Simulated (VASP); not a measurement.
**Ni: single point with PBE**

Ni:

```
CELL_PARAMETERS angstrom
0.00000 1.77280 1.77280
1.77280 0.00000 1.77280
1.77280 1.77280 0.00000
ATOMIC_POSITIONS crystal
Ni 0.00000 0.00000 0.00000
```

```
Program             : VASP 6.6.1
Task                : single point
Functional          : PBE
Potentials or basis : VASP PAW PBE potentials, release 64 (Ni)
Cutoff              : 600 eV
k mesh              : 11 × 11 × 11
Occupations         : gaussian, width 0.1 eV
Spin                : collinear spin, ferromagnetic start
Starting moments    : [0.69] μB
Fixed moment        : 0.69 μB
```

```
Pressure                                              : -4.0 GPa
Net moment                                            : 0.69 μB per cell
Site moments                                          : Ni +0.70 μB
Valence electrons inside the program's atomic spheres : Ni 9.27
```

It took 20 s on 1 thread of Intel Xeon 8481C, with other jobs on the host, peak memory 0.14 GiB.

Caveat: the cell stands under tension; the total moment is fixed, so each spin has its own Fermi level and the state may be an excited one.
